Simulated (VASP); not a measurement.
A run of VASP 6.6.1:

Contents of POSCAR:

```
CdTe
1.0
    0.0000000000      3.2781244367      3.2781244367
    3.2781244367      0.0000000000      3.2781244367
    3.2781244367      3.2781244367      0.0000000000
Te Cd
1 1
Direct
    0.7507977045      0.7507977045      0.7507977045
    0.9992022955      0.9992022955      0.9992022955
```

The input INCAR.step1:

```
SYSTEM = CdTe
PREC = Accurate
ENCUT = 550
ISMEAR = -1
SIGMA = 0.01
LREAL = .FALSE.
LASPH = .TRUE.
NELM = 120
NBANDS = 16
GGA = PE
ALGO = Normal
EDIFF = 1E-5
LWAVE = .TRUE.
LCHARG = .FALSE.
GGA_COMPAT = .FALSE.
```

File INCAR.step2:

```
SYSTEM = CdTe
PREC = Accurate
ENCUT = 550
EDIFF = 1E-6
ISMEAR = -1
SIGMA = 0.01
LREAL = .FALSE.
LASPH = .TRUE.
NELM = 120
ALGO = Normal
ISIF = 2
LWAVE = .FALSE.
LCHARG = .TRUE.
METAGGA = R2SCAN
LMIXTAU = .TRUE.
LELF = .TRUE.
LVHAR = .TRUE.
NBANDS = 16
ISTART = 1
GGA_COMPAT = .FALSE.
```

File KPOINTS:

```
Automatic mesh
0
Gamma
  6 6 6
  0.5 0.5 0.5
```

Potentials or basis: VASP PAW PBE potentials, release 64 (Te, Cd).

Launch:

```bash
$ cat potpaw_PBE.64/Te/POTCAR potpaw_PBE.64/Cd/POTCAR > POTCAR
$ cp INCAR.step1 INCAR
$ mpirun -np 1 vasp_std > vasp.out
$ cp INCAR.step2 INCAR
$ mpirun -np 1 vasp_std > vasp.out
```

Hardware: 1 thread of Intel Xeon 8259CL, with other jobs on the host.

**Question.** How long does it take, and how much memory?

**Answer.** Run time: 5.2 min on 1 thread of Intel Xeon 8259CL, on a shared host, peak memory 0.3 GiB. Counts: k points 91.
